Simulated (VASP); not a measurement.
Set up this calculation in VASP 6.6.1, as the native input.

| Property | Result |
| --- | --- |
| Task | single point |
| Functional | PBE |
| Potentials or basis | VASP PAW PBE potentials, release 64 (Li_sv, Si, N) |
| Cutoff | 520 eV |
| k mesh | 4 × 4 × 6 |
| Occupations | gaussian, width 0.1 eV |
| Spin | collinear spin, ferromagnetic start |
| Starting moments | [0.0, 0.0, 0.0, 0.0, 1.0, 1.0] μB |
| Dipole correction | no |
| Further INCAR settings | ALGO = Normal; EDIFF = 1e-07; NBANDS = 24 |

The structure of Li3SiN2 lies in POSCAR:

```
Li3SiN2
1.0
    4.2422531865      0.0000000000      0.0000000000
    0.0000000000      4.2422531865      0.0000000000
    0.0000000000      0.0000000000      3.5549586123
Li Si N
3 1 2
Direct
    0.5000000000      0.5000000000      0.5000000000
    0.0000000000      0.5000000000      0.5000000000
    0.5000000000      0.0000000000      0.5000000000
    0.0000000000      0.0000000000      0.0000000000
    0.0000000000      0.0000000000      0.5000000000
    0.5000000000      0.5000000000      0.0000000000
```

The cell was generated, and may not be a known phase.

One way to write it, as run:

INCAR

```
SYSTEM = Li3SiN2
PREC = Accurate
ENCUT = 520
EDIFF = 1E-7
ISMEAR = 0
SIGMA = 0.1
LREAL = .False.
LASPH = .True.
NELM = 150
ALGO = Normal
ISIF = 2
LWAVE = .False.
LCHARG = .False.
ISPIN = 2
MAGMOM = 0 0 0 0 1 1
LORBIT = 11
GGA = PE
NBANDS = 24
```

KPOINTS

```
Automatic mesh
0
Gamma
  4 4 6
  0 0 0
```

Potentials or basis: VASP PAW PBE potentials, release 64 (Li_sv, Si, N).

Run with:

```bash
$ cat potpaw_PBE.64/Li_sv/POTCAR potpaw_PBE.64/Si/POTCAR potpaw_PBE.64/N/POTCAR > POTCAR
$ mpirun -np 1 vasp_std > vasp.out
```

Results of the run:

```json
{
 "Net moment": "0.06 μB per cell",
 "Valence electrons inside the program's atomic spheres": "Li 2.22, 2.08 (each value once); Si 1.50; N 3.78, 3.52"
}
```

Caveat: the k points lie up to 0.37 Å⁻¹ apart.

Wall time 25 s on 1 thread of Intel(R) Xeon(R) Platinum 8559C (Emerald Rapids), on a shared host, peak memory 0.21 GiB.
